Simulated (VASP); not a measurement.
# La (P6_3/mmc) in VASP: further runs

Runs on La. Level: LDA. Tasks: single point.

All numbers are computed with VASP 6.6.1; they aren't measurements. Logs are shortened: lines on timing, memory, paths and dates and some standing lists are left out, and cuts for length are marked.

## Step 1: The cell of the first run

It takes space group P6_3/mmc (No. 194, hexagonal). The conventional cell has a = 2.807 Å, b = 2.807 Å, c = 4.789 Å, α = 90.00°, β = 90.00°, γ = 120.00°. La (site symmetry -6m2) has 12 La at 2.81 to 2.89 Å within 3.7 Å.

## Step 2: Single point, LDA (16.34 Å³/atom)

INCAR

```
  ALGO = Normal
  EDIFF = 1E-6
  ENCUT = 520
  ISIF = 2
  ISMEAR = -1
  LASPH = True
  LCHARG = False
  LREAL = False
  LWAVE = False
  NBANDS = 18
  NELM = 100
  PREC = Accurate
  SIGMA = 0.08
```

KPOINTS

```
k-points
0
Gamma
  12 12 7
```

POSCAR

```
La
1.0
    2.8072525977      0.0000000000      0.0000000000
   -1.4036262988      2.4311520644      0.0000000000
    0.0000000000      0.0000000000      4.7887126918
La
2
Direct
    0.3333333333      0.6666666667      0.2500000000
    0.6666666667      0.3333333333      0.7500000000
```

Potentials or basis: VASP PAW LDA potentials, release 64 (La).

On the command line:

```sh
$ cat potpaw_LDA.64/La/POTCAR > POTCAR
$ mpirun -np 1 vasp_std > vasp.out
```

OUTCAR:

```text
EDIFF = 1E-6
   ENCUT = 520
   ISIF = 2
   ISMEAR = -1
   LASPH = True
   LREAL = False
   NELM = 100
   PREC = Accurate

 ion  position               nearest neighbor table
   1  0.333  0.667  0.250-   2 2.89   2 2.89   2 2.89   2 2.89   2 2.89   2 2.89
   2  0.667  0.333  0.750-   1 2.89   1 2.89   1 2.89   1 2.89   1 2.89   1 2.89

  LATTYP: Found a hexagonal cell.
 ALAT       =     2.8072525977
 C/A-ratio  =     1.7058360533

  Lattice vectors:

 A1 = (   2.8072525977,   0.0000000000,   0.0000000000)
 A2 = (  -1.4036262988,   2.4311520644,   0.0000000000)
 A3 = (   0.0000000000,   0.0000000000,   4.7887126918)

Analysis of symmetry for initial positions (statically):
=====================================================================
 Subroutine PRICEL returns:
 Original cell was already a primitive cell.

 Routine SETGRP: Setting up the symmetry group for a
 hexagonal supercell.

 Subroutine GETGRP returns: Found 24 space group operations
 (whereof 12 operations were pure point group operations)
 out of a pool of 24 trial point group operations.

The static configuration has the point symmetry D_3d.
 The point group associated with its full space group is D_6h.

Analysis of symmetry for dynamics (positions and initial velocities):
=====================================================================
 Subroutine PRICEL returns:
 Original cell was already a primitive cell.

 Routine SETGRP: Setting up the symmetry group for a
 hexagonal supercell.

 Subroutine GETGRP returns: Found 24 space group operations
 (whereof 12 operations were pure point group operations)
 out of a pool of 24 trial point group operations.

The dynamic configuration has the point symmetry D_3d.
 The point group associated with its full space group is D_6h.

 Subroutine INISYM returns: Found 24 space group operations
 (whereof 12 operations are pure point group operations),
 and found     1 'primitive' translations

----------------------------------------------------------------------------------------

                                     Primitive cell

  volume of cell :      32.6823

  direct lattice vectors                    reciprocal lattice vectors
     2.807252598  0.000000000  0.000000000     0.356220171  0.205663812  0.000000000
    -1.403626299  2.431152064  0.000000000     0.000000000  0.411327623  0.000000000
     0.000000000  0.000000000  4.788712692     0.000000000  0.000000000  0.208824389

  length of vectors
     2.807252598  2.807252598  4.788712692     0.411327623  0.411327623  0.208824389

  position of ions in fractional coordinates (direct lattice)
     0.333333333  0.666666667  0.250000000
     0.666666667  0.333333333  0.750000000

  ion indices of the primitive-cell ions
   primitive index   ion index
                 1           1
                 2           2

----------------------------------------------------------------------------------------

 KPOINTS: k-points

Automatic generation of k-mesh.
 Grid dimensions read from file:
 generate k-points for:   12   12    7

 Generating k-lattice:

  Cartesian coordinates                     Fractional coordinates (reciprocal lattice)
     0.029685014  0.017138651  0.000000000     0.083333333 -0.000000000  0.000000000
     0.000000000  0.034277302  0.000000000     0.000000000  0.083333333  0.000000000
     0.000000000  0.000000000  0.029832056     0.000000000  0.000000000  0.142857143

  Length of vectors
     0.034277302  0.034277302  0.029832056

  Shift w.r.t. Gamma in fractional coordinates (k-lattice)
     0.000000000  0.000000000  0.000000000

 Subroutine IBZKPT returns following result:
 ===========================================

 Found     76 irreducible k-points:

 Following reciprocal coordinates:
            Coordinates               Weight
  0.000000  0.000000  0.000000      1.000000
  0.083333  0.000000  0.000000      6.000000
  0.166667  0.000000  0.000000      6.000000
  0.250000 -0.000000  0.000000      6.000000
  0.333333  0.000000  0.000000      6.000000
  0.416667  0.000000  0.000000      6.000000
[... 16 lines left out ...]
  0.250000 -0.000000  0.142857     12.000000
  0.333333  0.000000  0.142857     12.000000
 [... further k-points ...]
   k-points           NKPTS =     76   k-points in BZ     NKDIM =     76   number of bands    NBANDS=     18
   number of dos      NEDOS =    301   number of ions     NIONS =      2
   total plane-waves  NPLWV =  20736
   dimension x,y,z NGX =    24 NGY =   24 NGZ =   36
   dimension x,y,z NGXF=    48 NGYF=   48 NGZF=   72
   ions per type =               2
   NGX,Y,Z   is equivalent  to a cutoff of  14.21, 14.21, 12.50 a.u.
   NGXF,Y,Z  is equivalent  to a cutoff of  28.43, 28.43, 25.00 a.u.
 SYSTEM =  unknown system
   PREC   = accura    normal or accurate (medium, high low for compatibility)
   ISTART =      0    job   : 0-new  1-cont  2-samecut
   ICHARG =      2    charge: 1-file 2-atom 10-const
   ISPIN  =      1    spin polarized calculation?
   LNONCOLLINEAR =      F non collinear calculations
   LSORBIT =      F    spin-orbit coupling
   LASPH  =      T    aspherical Exc in radial PAW
   ENCUT  =  520.0 eV  38.22 Ry    6.18 a.u.   5.22  5.22  8.90*2*pi/ulx,y,z
   NELM   =    100;   NELMIN=  2; NELMDL= -5     # of ELM steps
   EDIFF  = 0.1E-05   stopping-criterion for ELM
   LREAL  =      F    real-space projection
   EDIFFG = 0.1E-04   stopping-criterion for IOM
   NSW    =      0    number of steps for IOM
   IBRION =     -1    ionic relax: 0-MD 1-quasi-New 2-CG
   NFREE  =      0    steps in history (QN), initial steepest desc. (CG)
   ISIF   =      2    stress and relaxation
   ISYM   =      2    0-nonsym 1-usesym 2-fastsym
   POTIM  = 0.5000    time-step for ionic-motion
   TEBEG  =    0.0;   TEEND  =   0.0 temperature during run
   PSTRESS=    0.0 pullay stress
   NELECT =      22.0000    total number of electrons
   NUPDOWN=      -1.0000    fix difference up-down
   EMIN   =  10.00;   EMAX   =-10.00  energy-range for DOS
   EFERMI =   0.00;   METHOD = LEGACY
   ISMEAR =    -1;   SIGMA  =   0.08  broadening in eV -4-tet -1-fermi 0-gaus
   EFERMI_NEDOS =   21; number of points for ismear=-14 and -15
   IALGO  =     38    algorithm
   IMIX   =      4    mixing-type and parameters
     AMIX     =   0.40;   BMIX     =  1.00
     AMIX_MAG =   1.60;   BMIX_MAG =  1.00
  volume/ion in A,a.u.               =      16.34       110.28
  Fermi-wavevector in a.u.,A,eV,Ry     =   1.434757  2.711297 28.007957  2.058527
  Thomas-Fermi vector in A             =   2.554130
   LORBIT       =      0    0 simple, 1 ext, 2 COOP (PROOUT), +10 PAW based schemes
   GGA     = CA    functional components
   LHFCALC =     F    Hartree Fock is set to
   AEXX    =    0.0000 exact exchange contribution
   IVDW    =     0    specifies the selected vdW correction
   LEPSILON=     F    determine dielectric tensor
   LRPA    =     F    only Hartree local field effects (RPA)
 non-spin polarized calculation
  energy-cutoff  :      520.00
  volume of cell :       32.68
 maximum number of plane-waves:       898
 NGX is ok and might be reduce to    24
   NGX = 11   NGY = 11   NGZ = 17

 number of electron      22.0000000 magnetization

 Free energy of the ion-electron system (eV)
  ---------------------------------------------------
  ext. energy  EPLUGINS =         0.00000000
  ---------------------------------------------------
  free energy    TOTEN  =        -7.06654277 eV

  energy without entropy =       -7.03767265  energy(sigma->0) =       -7.05210771

 E-fermi :  19.1385     XC(G=0): -13.5891

 val. band max:       19.1176014899   @ k =   0.3333   0.0833   0.1429
 cond. band min:      19.1621175754   @ k =   0.0000   0.0000   0.2857
 fundamental gap:      0.0445160855
 Fermi energy:        19.1384957337

 k-point     1 :       0.0000    0.0000    0.0000
  band No.  band energies     occupation
      1     -15.5838      2.00000
      2     -13.1253      2.00000
      3      -2.0140      2.00000
      4       6.5001      2.00000
      5       6.5001      2.00000
      6       6.9283      2.00000
[... 10 lines left out ...]
     17      21.7042      0.00000
     18      21.8996      0.00000

 k-point     2 :       0.0833    0.0000    0.0000
  band No.  band energies     occupation
      1     -15.4547      2.00000
      2     -13.0268      2.00000
      3      -1.8695      2.00000
      4       5.6685      2.00000
      5       6.2407      2.00000
      6       6.8790      2.00000
[... 10 lines left out ...]
     17      21.5402      0.00000
     18      22.2032      0.00000

 k-point     3 :       0.1667    0.0000    0.0000
  band No.  band energies     occupation
      1     -15.0768      2.00000
      2     -12.7493      2.00000
      3      -1.4434      2.00000
      4       3.8053      2.00000
      5       5.3673      2.00000
      6       5.6458      2.00000
[... 10 lines left out ...]
     17      22.4773      0.00000
     18      22.5438      0.00000

 k-point     4 :       0.2500   -0.0000    0.0000
  band No.  band energies     occupation
      1     -14.4831      2.00000
      2     -12.3538      2.00000
      3      -0.7599      2.00000
      4       1.7452      2.00000
      5       3.4384      2.00000
      6       4.9808      2.00000
[... 10 lines left out ...]
     17      22.8238      0.00000
     18      22.8690      0.00000

 k-point     5 :       0.3333    0.0000    0.0000
  band No.  band energies     occupation
      1     -13.7467      2.00000
      2     -11.9622      2.00000
      3      -0.0210      2.00000
      4       0.1257      2.00000
      5       1.6201      2.00000
      6       4.4149      2.00000
[... 10 lines left out ...]
     17      22.6344      0.00000
     18      23.0392      0.00000

 k-point     6 :       0.4167    0.0000    0.0000
  band No.  band energies     occupation
      1     -13.0229      2.00000
      2     -11.7460      2.00000
      3      -1.1694      2.00000
      4       0.2554      2.00000
      5       1.0707      2.00000
      6       4.0435      2.00000
[... 10 lines left out ...]
     17      22.4421      0.00000
     18      22.7559      0.00000

 k-point     7 :       0.5000   -0.0000    0.0000
  band No.  band energies     occupation
      1     -12.6604      2.00000
      2     -11.7355      2.00000
      3      -1.5467      2.00000
      4      -0.2792      2.00000
      5       1.5934      2.00000
      6       3.9149      2.00000
[... 10 lines left out ...]
     17      22.3230      0.00000
     18      22.3248      0.00000

 k-point     8 :       0.0833    0.0833    0.0000
  band No.  band energies     occupation
      1     -15.2011      2.00000
      2     -12.8386      2.00000
      3      -1.5841      2.00000
      4       4.5018      2.00000
      5       5.2932      2.00000
      6       6.3583      2.00000
[... 10 lines left out ...]
     17      21.8095      0.00000
     18      22.2657      0.00000
[... 229 lines left out ...]
     17      23.2194      0.00000
     18      23.3925      0.00000

 k-point    20 :       0.0000    0.0000    0.1429
  band No.  band energies     occupation
      1     -15.4926      2.00000
      2     -13.2966      2.00000
      3      -1.6276      2.00000
      4       6.2915      2.00000
      5       6.5511      2.00000
      6       6.5511      2.00000
[... 10 lines left out ...]
     17      21.5480      0.00000
     18      22.0035      0.00000

 k-point    21 :       0.0833    0.0000    0.1429
  band No.  band energies     occupation
      1     -15.3643      2.00000
      2     -13.1950      2.00000
      3      -1.4915      2.00000
      4       5.7296      2.00000
      5       6.1776      2.00000
      6       6.2983      2.00000
[... 10 lines left out ...]
     17      21.6765      0.00000
     18      22.0687      0.00000

 k-point    22 :       0.1667    0.0000    0.1429
  band No.  band energies     occupation
      1     -14.9889      2.00000
      2     -12.9075      2.00000
      3      -1.0967      2.00000
      4       3.8946      2.00000
      5       5.0762      2.00000
      6       5.7146      2.00000
[... 10 lines left out ...]
     17      22.4269      0.00000
     18      22.4821      0.00000

 k-point    23 :       0.2500   -0.0000    0.1429
  band No.  band energies     occupation
      1     -14.4003      2.00000
      2     -12.4930      2.00000
      3      -0.5148      2.00000
      4       1.9132      2.00000
      5       3.1972      2.00000
      6       5.0579      2.00000
[... 10 lines left out ...]
     17      22.5912      0.00000
     18      22.6196      0.00000

 k-point    24 :       0.3333    0.0000    0.1429
  band No.  band energies     occupation
      1     -13.6733      2.00000
      2     -12.0704      2.00000
      3      -0.4122      2.00000
      4       0.8656      2.00000
      5       1.4035      2.00000
      6       4.4970      2.00000
[... 10 lines left out ...]
     17      22.5392      0.00000
     18      22.7311      0.00000

 [... further k-points ...]

------------------------ aborting loop because EDIFF is reached ----------------------------------------

  FORCE on cell =-STRESS in cart. coord.  units (eV):
  Direction    XX          YY          ZZ          XY          YZ          ZX
  --------------------------------------------------------------------------------------
  -------------------------------------------------------------------------------------
  Total       17.4098097     17.4098097     17.3185049      0.0000000     -0.0000000      0.0000000
  in kB      853.4777575    853.4777575    849.0017420      0.0000000     -0.0000000      0.0000000
  external PRESSURE =     851.9857523 kB  Pullay stress =       0.0000000 kB

 VOLUME and BASIS-vectors are now :
 -----------------------------------------------------------------------------
  energy-cutoff  :      520.00
  volume of cell :       32.68
      direct lattice vectors                 reciprocal lattice vectors
     2.807252598  0.000000000  0.000000000     0.356220171  0.205663812  0.000000000
    -1.403626299  2.431152064  0.000000000     0.000000000  0.411327623  0.000000000
     0.000000000  0.000000000  4.788712692     0.000000000  0.000000000  0.208824389

 POSITION                                       TOTAL-FORCE (eV/Angst)
 -----------------------------------------------------------------------------------
     -0.00000      1.62077      1.19718        -0.000000      0.000000      0.000000
      1.40363      0.81038      3.59153         0.000000     -0.000000      0.000000
 -----------------------------------------------------------------------------------
    total drift:                                0.000000     -0.000000      0.000000

  FREE ENERGIE OF THE ION-ELECTRON SYSTEM (eV)
  ---------------------------------------------------
  free  energy   TOTEN  =        -7.0665427692 eV

  energy  without entropy=       -7.0376726499  energy(sigma->0) =       -7.05210771
```

It took 40 s on 1 thread of Intel Xeon Platinum 8488C (Sapphire Rapids), shared host; peak memory 0.18 GiB.

Results:

```yaml
Free_energy: -7.0665 eV
Pressure: 85.2 GPa
Band_gap_on_the_k_mesh: zero (bands 11 and 12 overlap by 4.23 eV)
```

Caveat: the cell stands under pressure; spin-orbit coupling is left out, which moves the levels of the heavy elements.

## Step 3: Single point, LDA (16.34 Å³/atom)

INCAR

```
SYSTEM = La
PREC = Accurate ; ENCUT = 520
EDIFF = 1E-6 ; ISMEAR = -1
SIGMA = 0.08 ; LREAL = .False.
LASPH = .True. ; NELM = 80
ALGO = Normal ; ISIF = 2
LWAVE = .False. ; LCHARG = .False.
GGA = CA ; NBANDS = 18
```

KPOINTS

```
regular mesh
0
Gamma
  12 12 7
  0 0 0
```

POSCAR is that of step 2.

Potentials or basis: VASP PAW LDA potentials, release 64 (La).

On the command line:

```sh
$ cat potpaw_LDA.64/La/POTCAR > POTCAR
$ mpirun -np 1 vasp_std > vasp.out
```

Wall time 46 s (1 thread of Intel Xeon Platinum 8488C (Sapphire Rapids), shared host); peak memory 0.18 GiB.

It converged, with:

```yaml
Free_energy: -7.0665 eV
Pressure: 85.2 GPa
Band_gap_on_the_k_mesh: zero (bands 11 and 12 overlap by 4.23 eV)
```

Stress tensor (GPa, compression positive):
```
85.35  0.00  0.00
 0.00 85.35  0.00
 0.00  0.00 84.90
```

Levels at points of the mesh, in eV from the Fermi level:
| k point | band 9 | band 10 | band 11 | band 12 | band 13 | band 14 |
| --- | --- | --- | --- | --- | --- | --- |
| (0.00, 0.00, 0.00) | -1.82 | -0.17 | 1.05 | 1.26 | 1.69 | 1.69 |
| (0.50, 0.00, 0.00) | -4.67 | -2.88 | -1.16 | 1.09 | 1.59 | 1.95 |

Caveat: the cell stands under pressure; spin-orbit coupling is left out, which moves the levels of the heavy elements.

The gap in the log of VASP goes by the Fermi energy; the results here count the filled bands.